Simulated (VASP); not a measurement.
Wanted: the native input for a VASP 6.6.1 run.

| Item | Value |
| --- | --- |
| Task | relaxation of cell and atoms |
| Functional | PBEsol |
| Potentials or basis | VASP PAW PBE potentials, release 64 (Cr_pv) |
| Cutoff | 600 eV |
| k mesh | 26 × 26 × 26 |
| Occupations | gaussian, width 0.1 eV |
| Spin | no spin polarisation |
| Dipole correction | no |
| Further INCAR settings | ALGO = Normal; EDIFF = 1e-06; IBRION = 2; EDIFFG = -0.01; NSW = 100; ISIF = 3 |

The structure of Cr lies in POSCAR:

```
Cr
1.0
    0.0000000000      1.7923094933      1.7923094933
    1.7923094933      0.0000000000      1.7923094933
    1.7923094933      1.7923094933      0.0000000000
Cr
1
Direct
    0.0000000000      0.0000000000      0.0000000000
```

These files were run (other wordings do the same):

INCAR

```
SYSTEM = Cr
  PREC = Accurate
  ENCUT = 600
  EDIFF = 1E-6
  ISMEAR = 0
  SIGMA = 0.1
  LREAL = .False.
  LASPH = .True.
  NELM = 60
  ALGO = Normal
  ISIF = 3
  LWAVE = .False.
  LCHARG = .False.
  GGA = PS
  IBRION = 2
  NSW = 100
  EDIFFG = -0.01
```

KPOINTS

```
Automatic mesh
0
Gamma
  26 26 26
  0 0 0
```

Potentials or basis: VASP PAW PBE potentials, release 64 (Cr_pv).

Run with:

```sh
$ cat potpaw_PBE.64/Cr_pv/POTCAR > POTCAR
$ mpirun -np 1 vasp_std > vasp.out
```

Results of the run:

```json
{
  "Relaxed volume": "11.43 Å³/atom",
  "Relaxed cell": "a = 2.528 Å, b = 2.528 Å, c = 2.528 Å, α = 60.00°, β = 60.00°, γ = 60.00°",
  "Space group after relaxing (to 0.05 Å)": "Fm-3m (No. 225)",
  "Energy gained by relaxing": "0.5 meV/atom",
  "Ionic steps": "3",
  "Pressure after relaxing": "0.0 GPa",
  "Band gap on the k mesh": "zero (band 6 reaches 13.34 eV, above the bottom of band 7 at 10.26 eV)"
}
```

Caveat: the PAW data sets were made with another functional, which shifts forces and pressure a little; the run has no spin polarisation.

Wall time 60 s on 1 thread of Intel(R) Xeon(R) Platinum 8559C (Emerald Rapids), with other jobs on the host, peak memory 0.19 GiB.
